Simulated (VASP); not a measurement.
# Ge2CN4 (P2_1/m) in VASP: single point with PBE

Aim: the single point of Ge2CN4 with PBE.

All numbers are computed with VASP 6.6.1; they aren't measurements. Logs are shortened: lines on timing, memory, paths and dates and some standing lists are left out, and cuts for length are marked.

**1. The cell of the first run**

The structure is monoclinic, space group P2_1/m (No. 11). Conventional cell: a = 7.524 Å, b = 2.905 Å, c = 7.541 Å, α = 90.00°, β = 119.53°, γ = 90.00°. Ge (site symmetry m) has 4 N at 1.80 to 1.86 Å within 2.4 Å. Within 2.4 Å of Ge (site symmetry m) lie 4 N at 1.80 to 1.83 Å. C (site symmetry m) has 4 N at 1.41 to 1.69 Å within 1.9 Å. N (site symmetry m) has 1 C at 1.41 Å and 2 Ge at 1.83 to 1.86 Å within 1.9 Å. Within 2.2 Å of N (site symmetry m) lie 2 C at 1.69 Å and 1 Ge at 1.81 Å. N (site symmetry m) has 3 Ge at 1.80 to 1.82 Å within 2.4 Å. Within 1.9 Å of N (site symmetry m) lie 1 C at 1.42 Å and 2 Ge at 1.80 Å.

**2. Single point, PBE**

INCAR reads:

```
SYSTEM = Ge2CN4
ALGO = Normal
EDIFF = 1E-7
ENCUT = 520
GGA = PE
ISIF = 2
ISMEAR = -1
LASPH = .True.
LCHARG = .False.
LREAL = .False.
LWAVE = .False.
NBANDS = 65
NELM = 60
PREC = Accurate
SIGMA = 0.02
```

KPOINTS reads:

```
k-points
0
Gamma
  4 8 4
  0 0 0
```

POSCAR reads:

```
Ge2CN4
1.0
    7.5863375957      0.0000000000      0.0097594017
    0.0000000000      2.9051458706      0.0000000000
   -3.7847913407      0.0000000000      6.5027688162
Ge C N
4 2 8
Direct
    0.3993751763      0.2500000000      0.1959587085
    0.1506361849      0.7500000000      0.7557522034
    0.8493638151      0.2500000000      0.2442477966
    0.6006248237      0.7500000000      0.8040412915
    0.2271875573      0.7500000000      0.4292511523
    0.7728124427      0.2500000000      0.5707488477
    0.6824558793      0.2500000000      0.3554602941
    0.3175441207      0.7500000000      0.6445397059
    0.2917732718      0.2500000000      0.3630770905
    0.3236036476      0.7500000000      0.0315381728
    1.0108838967      0.7500000000      0.3233880159
   -0.0108838967      0.2500000000      0.6766119841
    0.7082267282      0.7500000000      0.6369229095
    0.6763963524      0.2500000000      0.9684618272
```

Potentials or basis: VASP PAW PBE potentials, release 64 (Ge_d, C, N).

The run is started by

```
> cat potpaw_PBE.64/Ge_d/POTCAR potpaw_PBE.64/C/POTCAR potpaw_PBE.64/N/POTCAR > POTCAR
> mpirun -np 1 vasp_std > vasp.out
```

OUTCAR:

```text
SYSTEM = Ge2CN4
   EDIFF = 1E-7
   ENCUT = 520
   GGA = PE
   ISIF = 2
   ISMEAR = -1
   LASPH = .True.
   LREAL = .False.
   NELM = 60
   PREC = Accurate

 ion  position               nearest neighbor table
   1  0.399  0.250  0.196-  10 1.80  10 1.80   9 1.81   7 1.86
   2  0.151  0.750  0.756-  12 1.80  12 1.80  10 1.82   8 1.83
   3  0.849  0.250  0.244-  11 1.80  11 1.80  14 1.82   7 1.83
   4  0.601  0.750  0.804-  14 1.80  14 1.80  13 1.81   8 1.86
   5  0.227  0.750  0.429-   8 1.41  11 1.42   9 1.69   9 1.69
   6  0.773  0.250  0.571-   7 1.41  12 1.42  13 1.69  13 1.69
   7  0.682  0.250  0.355-   6 1.41   3 1.83   1 1.86
   8  0.318  0.750  0.645-   5 1.41   2 1.83   4 1.86
   9  0.292  0.250  0.363-   5 1.69   5 1.69   1 1.81
  10  0.324  0.750  0.032-   1 1.80   1 1.80   2 1.82
  11  0.011  0.750  0.323-   5 1.42   3 1.80   3 1.80
  12  0.989  0.250  0.677-   6 1.42   2 1.80   2 1.80
  13  0.708  0.750  0.637-   6 1.69   6 1.69   4 1.81
  14  0.676  0.250  0.968-   4 1.80   4 1.80   3 1.82

  LATTYP: Found a simple monoclinic cell.
 ALAT       =     7.5240047694
 B/A-ratio  =     0.3861169629
 C/A-ratio  =     1.0022420286
 COS(beta)  =    -0.4928199399

  Lattice vectors:

 A1 = (  -3.7847913407,   0.0000000000,   6.5027688162)
 A2 = (   0.0000000000,   2.9051458706,   0.0000000000)
 A3 = (  -3.8015462550,   0.0000000000,  -6.5125282179)

Analysis of symmetry for initial positions (statically):
=====================================================================
 Subroutine PRICEL returns:
 Original cell was already a primitive cell.

 Routine SETGRP: Setting up the symmetry group for a
 simple monoclinic supercell.

 Subroutine GETGRP returns: Found  4 space group operations
 (whereof  2 operations were pure point group operations)
 out of a pool of  4 trial point group operations.

The static configuration has the point symmetry S_2 .
 The point group associated with its full space group is C_2h.

Analysis of symmetry for dynamics (positions and initial velocities):
=====================================================================
 Subroutine PRICEL returns:
 Original cell was already a primitive cell.

 Routine SETGRP: Setting up the symmetry group for a
 simple monoclinic supercell.

 Subroutine GETGRP returns: Found  4 space group operations
 (whereof  2 operations were pure point group operations)
 out of a pool of  4 trial point group operations.

The dynamic configuration has the point symmetry S_2 .
 The point group associated with its full space group is C_2h.

 Subroutine INISYM returns: Found  4 space group operations
 (whereof  2 operations are pure point group operations),
 and found     1 'primitive' translations

----------------------------------------------------------------------------------------

                                     Primitive cell

  volume of cell :     143.4245

  direct lattice vectors                    reciprocal lattice vectors
     7.586337596  0.000000000  0.009759402     0.131717288  0.000000000  0.076663105
     0.000000000  2.905145871  0.000000000     0.000000000  0.344216795  0.000000000
    -3.784791341  0.000000000  6.502768816    -0.000197682  0.000000000  0.153665591

  length of vectors
     7.586343873  2.905145871  7.524004769     0.152403004  0.344216795  0.153665718

  position of ions in fractional coordinates (direct lattice)
     0.399375176  0.250000000  0.195958709
     0.150636185  0.750000000  0.755752203
     0.849363815  0.250000000  0.244247797
     0.600624824  0.750000000  0.804041291
     0.227187557  0.750000000  0.429251152
     0.772812443  0.250000000  0.570748848
     0.682455879  0.250000000  0.355460294
     0.317544121  0.750000000  0.644539706
     0.291773272  0.250000000  0.363077090
     0.323603648  0.750000000  0.031538173
     0.010883897  0.750000000  0.323388016
     0.989116103  0.250000000  0.676611984
     0.708226728  0.750000000  0.636922910
     0.676396352  0.250000000  0.968461827

  ion indices of the primitive-cell ions
   primitive index   ion index
                 1           1
                 2           2
                 3           3
                 4           4
                 5           5
                 6           6
                 7           7
                 8           8
                 9           9
                10          10
                11          11
                12          12
                13          13
                14          14

----------------------------------------------------------------------------------------

 KPOINTS: k-points

Automatic generation of k-mesh.
 Grid dimensions read from file:
 generate k-points for:    4    8    4

 Generating k-lattice:

  Cartesian coordinates                     Fractional coordinates (reciprocal lattice)
     0.032929322  0.000000000  0.019165776     0.250000000  0.000000000 -0.000000000
     0.000000000  0.043027099  0.000000000     0.000000000  0.125000000  0.000000000
    -0.000049421  0.000000000  0.038416398     0.000000000  0.000000000  0.250000000

  Length of vectors
     0.038100751  0.043027099  0.038416430

  Shift w.r.t. Gamma in fractional coordinates (k-lattice)
     0.000000000  0.000000000  0.000000000

 Subroutine IBZKPT returns following result:
 ===========================================

 Found     50 irreducible k-points:

 Following reciprocal coordinates:
            Coordinates               Weight
  0.000000  0.000000  0.000000      1.000000
  0.250000  0.000000  0.000000      2.000000
  0.500000  0.000000  0.000000      1.000000
  0.000000  0.125000  0.000000      2.000000
  0.250000  0.125000  0.000000      4.000000
  0.500000  0.125000  0.000000      2.000000
[... 16 lines left out ...]
 -0.250000  0.125000  0.250000      4.000000
  0.000000  0.250000  0.250000      4.000000
 [... further k-points ...]
   k-points           NKPTS =     50   k-points in BZ     NKDIM =     50   number of bands    NBANDS=     65
   number of dos      NEDOS =    301   number of ions     NIONS =     14
   total plane-waves  NPLWV =  75264
   dimension x,y,z NGX =    56 NGY =   24 NGZ =   56
   dimension x,y,z NGXF=   112 NGYF=   48 NGZF=  112
   ions per type =               4   2   8
   NGX,Y,Z   is equivalent  to a cutoff of  12.27, 13.73, 12.37 a.u.
   NGXF,Y,Z  is equivalent  to a cutoff of  24.54, 27.47, 24.75 a.u.
 SYSTEM =  Ge2CN4
   PREC   = accura    normal or accurate (medium, high low for compatibility)
   ISTART =      0    job   : 0-new  1-cont  2-samecut
   ICHARG =      2    charge: 1-file 2-atom 10-const
   ISPIN  =      1    spin polarized calculation?
   LNONCOLLINEAR =      F non collinear calculations
   LSORBIT =      F    spin-orbit coupling
   LASPH  =      T    aspherical Exc in radial PAW
   ENCUT  =  520.0 eV  38.22 Ry    6.18 a.u.  14.11  5.40 13.99*2*pi/ulx,y,z
   NELM   =     60;   NELMIN=  2; NELMDL= -5     # of ELM steps
   EDIFF  = 0.1E-06   stopping-criterion for ELM
   LREAL  =      F    real-space projection
   EDIFFG = 0.1E-05   stopping-criterion for IOM
   NSW    =      0    number of steps for IOM
   IBRION =     -1    ionic relax: 0-MD 1-quasi-New 2-CG
   NFREE  =      0    steps in history (QN), initial steepest desc. (CG)
   ISIF   =      2    stress and relaxation
   ISYM   =      2    0-nonsym 1-usesym 2-fastsym
   POTIM  = 0.5000    time-step for ionic-motion
   TEBEG  =    0.0;   TEEND  =   0.0 temperature during run
   PSTRESS=    0.0 pullay stress
   NELECT =     104.0000    total number of electrons
   NUPDOWN=      -1.0000    fix difference up-down
   EMIN   =  10.00;   EMAX   =-10.00  energy-range for DOS
   EFERMI =   0.00;   METHOD = LEGACY
   ISMEAR =    -1;   SIGMA  =   0.02  broadening in eV -4-tet -1-fermi 0-gaus
   EFERMI_NEDOS =   21; number of points for ismear=-14 and -15
   IALGO  =     38    algorithm
   IMIX   =      4    mixing-type and parameters
     AMIX     =   0.40;   BMIX     =  1.00
     AMIX_MAG =   1.60;   BMIX_MAG =  1.00
  volume/ion in A,a.u.               =      10.24        69.13
  Fermi-wavevector in a.u.,A,eV,Ry     =   1.470770  2.779352 29.431641  2.163165
  Thomas-Fermi vector in A             =   2.585987
   LORBIT       =      0    0 simple, 1 ext, 2 COOP (PROOUT), +10 PAW based schemes
   GGA     = PE    functional components
   LHFCALC =     F    Hartree Fock is set to
   AEXX    =    0.0000 exact exchange contribution
   IVDW    =     0    specifies the selected vdW correction
   LEPSILON=     F    determine dielectric tensor
   LRPA    =     F    only Hartree local field effects (RPA)
 non-spin polarized calculation
  energy-cutoff  :      520.00
  volume of cell :      143.42
 maximum number of plane-waves:      3888
   NGX = 29   NGY = 11   NGZ = 27

 number of electron     104.0000008 magnetization

 Free energy of the ion-electron system (eV)
  ---------------------------------------------------
  ext. energy  EPLUGINS =         0.00000000
  ---------------------------------------------------
  free energy    TOTEN  =       -97.68836862 eV

  energy without entropy =      -97.68836862  energy(sigma->0) =      -97.68836862

 E-fermi :   6.7294     XC(G=0): -11.2978

 val. band max:        6.2306612087   @ k =   0.0000   0.1250   0.0000
 cond. band min:       7.3794499259   @ k =   0.5000   0.0000   0.0000
 fundamental gap:      1.1487887172
 Fermi energy:         6.7293541898

 k-point     1 :       0.0000    0.0000    0.0000
  band No.  band energies     occupation
      1     -19.1258      2.00000
      2     -19.1138      2.00000
      3     -18.9479      2.00000
      4     -18.9404      2.00000
      5     -18.9382      2.00000
      6     -18.9345      2.00000
[... 1597 lines left out ...]
     63      13.5270      0.00000
     64      13.6795      0.00000

 [... further k-points ...]

 [bands above 64 left out]

------------------------ aborting loop because EDIFF is reached ----------------------------------------

  FORCE on cell =-STRESS in cart. coord.  units (eV):
  Direction    XX          YY          ZZ          XY          YZ          ZX
  --------------------------------------------------------------------------------------
  -------------------------------------------------------------------------------------
  Total        5.1525551      5.0524627      5.4115110      0.0000000      0.0000000      0.2114568
  in kB       57.5585373     56.4404176     60.4513012      0.0000000      0.0000000      2.3621568
  external PRESSURE =      58.1500854 kB  Pullay stress =       0.0000000 kB

 VOLUME and BASIS-vectors are now :
 -----------------------------------------------------------------------------
  energy-cutoff  :      520.00
  volume of cell :      143.42
      direct lattice vectors                 reciprocal lattice vectors
     7.586337596  0.000000000  0.009759402     0.131717288  0.000000000  0.076663105
     0.000000000  2.905145871  0.000000000     0.000000000  0.344216795  0.000000000
    -3.784791341  0.000000000  6.502768816    -0.000197682  0.000000000  0.153665591

 POSITION                                       TOTAL-FORCE (eV/Angst)
 -----------------------------------------------------------------------------------
      2.28813      0.72629      1.27817        -0.024544     -0.000000      0.004605
     -1.71759      2.17886      4.91595         0.025813      0.000000      0.025104
      5.51913      0.72629      1.59658        -0.025813     -0.000000     -0.025104
      1.51341      2.17886      5.23436         0.024544     -0.000000     -0.004605
      0.09890      2.17886      2.79354         0.190742     -0.000000     -0.111966
      3.70265      0.72629      3.71899        -0.190742      0.000000      0.111966
      3.83200      0.72629      2.31814        -0.026940     -0.000000      0.087768
     -0.03045      2.17886      4.19439         0.026940      0.000000     -0.087768
      0.83932      0.72629      2.36385        -0.245179     -0.000000      0.160706
      2.33560      2.17886      0.20824         0.046081     -0.000000     -0.063187
     -1.14139      2.17886      2.10302         0.201737     -0.000000      0.080870
      4.94293      0.72629      4.40950        -0.201737     -0.000000     -0.080870
      2.96223      2.17886      4.14867         0.245179     -0.000000     -0.160706
      1.46595      0.72629      6.30428        -0.046081     -0.000000      0.063187
 -----------------------------------------------------------------------------------
    total drift:                                0.000000      0.000000     -0.000000

  FREE ENERGIE OF THE ION-ELECTRON SYSTEM (eV)
  ---------------------------------------------------
  free  energy   TOTEN  =       -97.6883686152 eV

  energy  without entropy=      -97.6883686152  energy(sigma->0) =      -97.68836862
```

Wall time 9.1 min (1 thread of Intel Xeon Platinum 8175M at 2.50GHz (Skylake/Cascade Lake), shared host); peak memory 0.48 GiB.

Results:

- Free energy: -97.6884 eV
- Pressure: 5.8 GPa
- Largest force: 0.293 eV/Å
- Band gap on the k mesh: 1.15 eV (least direct gap 1.47 eV)

Forces on the atoms (eV/Å):
```
Ge  -0.025  0.000  0.005
Ge   0.026  0.000  0.025
Ge  -0.026  0.000 -0.025
Ge   0.025  0.000 -0.005
C    0.191  0.000 -0.112
C   -0.191  0.000  0.112
N   -0.027  0.000  0.088
N    0.027  0.000 -0.088
N   -0.245  0.000  0.161
N    0.046  0.000 -0.063
N    0.202  0.000  0.081
N   -0.202  0.000 -0.081
N    0.245  0.000 -0.161
N   -0.046  0.000  0.063
```

Caveat: the cell stands under pressure. A k mesh can miss the band edges.
